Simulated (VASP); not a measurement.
A run of VASP 6.6.1 is set up as follows.

The input INCAR:

```
ALGO = Normal ; EDIFF = 1E-6
ENCUT = 600 ; GGA = PE
GGA_COMPAT = False ; ISIF = 2
ISMEAR = -1 ; KPAR = 4
LASPH = True ; LCHARG = False
LMAXMIX = 4 ; LORBIT = 11
LORBMOM = True ; LREAL = False
LSORBIT = True ; LWAVE = False
MAGMOM = 0 0 0 0 0 0 0 0 0 0 0 0 0 0 0 0 0 0 0 0 0 0 0 0 0 0 0 0 0 0 0 0 0 0 0 0 0 0 0 0 0 0 ; NBANDS = 136
NELM = 200 ; PREC = Accurate
SIGMA = 0.02
```

Contents of KPOINTS:

```
k-points
0
Gamma
  6 6 6
```

Contents of POSCAR:

```
Zr3N4
1.0
   -3.3878897692      3.3878897692      3.3878897692
    3.3878897692     -3.3878897692      3.3878897692
    3.3878897692      3.3878897692     -3.3878897692
Zr N
6 8
Direct
    0.2500000000      0.6250000000      0.3750000000
    0.3750000000      0.2500000000      0.6250000000
    0.7500000000      0.8750000000      0.1250000000
    0.1250000000      0.7500000000      0.8750000000
    0.6250000000      0.3750000000      0.2500000000
    0.8750000000      0.1250000000      0.7500000000
    0.1295732492      0.1295732492      0.1295732492
    0.8704267508      0.5000000000      0.0000000000
    0.5000000000      0.0000000000      0.3704267508
    0.0000000000      0.8704267508      0.5000000000
    0.3704267508      0.5000000000      0.0000000000
    0.6295732492      0.6295732492      0.6295732492
    0.0000000000      0.3704267508      0.5000000000
    0.5000000000      0.0000000000      0.8704267508
```

Potentials or basis: VASP PAW PBE potentials, release 64 (Zr_sv, N).

The run is started by

```console
$ cat potpaw_PBE.64/Zr_sv/POTCAR potpaw_PBE.64/N/POTCAR > POTCAR
$ mpirun -np 4 vasp_ncl > vasp.out
```

**Question.** Predict the net moment.

**Answer.** 0.00 μB per cell.

**Question.** Predict the largest force.

**Answer.** 0.133 eV/Å.

**Question.** Estimate the pressure.

**Answer.** 2.2 GPa.

Forces on the atoms (eV/Å):
```
Zr   0.000  0.000  0.000
Zr   0.000  0.000  0.000
Zr   0.000  0.000  0.000
Zr   0.000  0.000  0.000
Zr   0.000  0.000  0.000
Zr   0.000  0.000  0.000
N    0.077  0.077  0.077
N    0.077 -0.077 -0.077
N   -0.077 -0.077  0.077
N   -0.077  0.077 -0.077
N    0.077 -0.077 -0.077
N    0.077  0.077  0.077
N   -0.077  0.077 -0.077
N   -0.077 -0.077  0.077
```

Time and hardware: the PBE single point with spin-orbit coupling behind this (14 atoms in its input) took 16 min of wall time on 4 MPI ranks of virtual AMD Turin. The host was shared with other jobs, which can slow a run.
